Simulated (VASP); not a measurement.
Wanted: the native input for a VASP 6.6.1 run.

```yaml
Task: single point
Functional: PBEsol
Potentials_or_basis: VASP PAW PBE potentials, release 64 (Co, O)
Cutoff: 520 eV
k_mesh: 10 × 10 × 10
Occupations: fermi-dirac, width 0.05 eV
Spin: collinear spin, ferromagnetic start
Starting_moments: "[2.0, 0.0] μB"
Hubbard_terms: Co d U = 5.0 eV
Dipole_correction: no
k_mesh_for_the_DOS: 15 × 15 × 15
Occupations_for_the_DOS: tetrahedron
Further_INCAR_settings: ALGO = Normal; EDIFF = 1e-06
```

CoO:

```xyz
2
Lattice="1.6022 0.9250 2.5665 -1.6022 0.9250 2.5665 0.0000 -1.8501 2.5665" Properties=species:S:1:pos:R:3 pbc="T T T"
Co    0.0000    0.0000    7.6915
O     0.0000    0.0000    5.7824
```

These files were run (other wordings do the same):

POSCAR

```
CoO
1.0
    1.6022198417      0.9250420569      2.5664708903
   -1.6022198417      0.9250420569      2.5664708903
    0.0000000000     -1.8500841138      2.5664708903
Co O
1 1
Direct
    0.9989783200      0.9989783200      0.9989783200
    0.7510210300      0.7510210300      0.7510210300
```

INCAR.step1

```
  ALGO = Normal
  EDIFF = 1E-6
  ENCUT = 520
  GGA = PS
  ISIF = 2
  ISMEAR = -1
  ISPIN = 2
  LASPH = T
  LCHARG = T
  LDAU = T
  LDAUJ = 0 0
  LDAUL = 2 -1
  LDAUPRINT = 1
  LDAUTYPE = 2
  LDAUU = 5 0
  LMAXMIX = 4
  LREAL = F
  LWAVE = F
  MAGMOM = 2 0
  NBANDS = 18
  NELM = 150
  PREC = Accurate
  SIGMA = 0.05
```

KPOINTS.step1

```
k-points
0
Gamma
  10 10 10
```

INCAR.step2

```
  ALGO = Normal
  EDIFF = 1E-6
  ENCUT = 520
  GGA = PS
  ICHARG = 11
  ISIF = 2
  ISMEAR = -5
  ISPIN = 2
  LASPH = T
  LCHARG = F
  LDAU = T
  LDAUJ = 0 0
  LDAUL = 2 -1
  LDAUPRINT = 1
  LDAUTYPE = 2
  LDAUU = 5 0
  LMAXMIX = 4
  LORBIT = 11
  LREAL = F
  LWAVE = F
  MAGMOM = 2 0
  NEDOS = 2001
  NELM = 150
  PREC = Accurate
  SIGMA = 0.05
```

KPOINTS.step2

```
k-points
0
Gamma
  15 15 15
```

Potentials or basis: VASP PAW PBE potentials, release 64 (Co, O).

Launch:

```sh
$ cat potpaw_PBE.64/Co/POTCAR potpaw_PBE.64/O/POTCAR > POTCAR
$ cp INCAR.step1 INCAR
$ cp KPOINTS.step1 KPOINTS
$ mpirun -np 1 vasp_std > vasp.out
$ cp INCAR.step2 INCAR
$ cp KPOINTS.step2 KPOINTS
$ mpirun -np 1 vasp_std > vasp.out
```

It gave:

| Property | Result |
| --- | --- |
| Net moment | 3.00 μB per cell |
| Site moments | Co +2.76; O +0.16 μB |
| Valence electrons inside the program's atomic spheres | Co 8.05; O 5.03 |

Caveat: a cell with one magnetic atom can't hold antiferromagnetic order, which such compounds often take.

Run time: 89 s on 1 thread of AMD EPYC 9R45 96-Core Processor (Zen 5), on a shared host, peak memory 0.24 GiB.
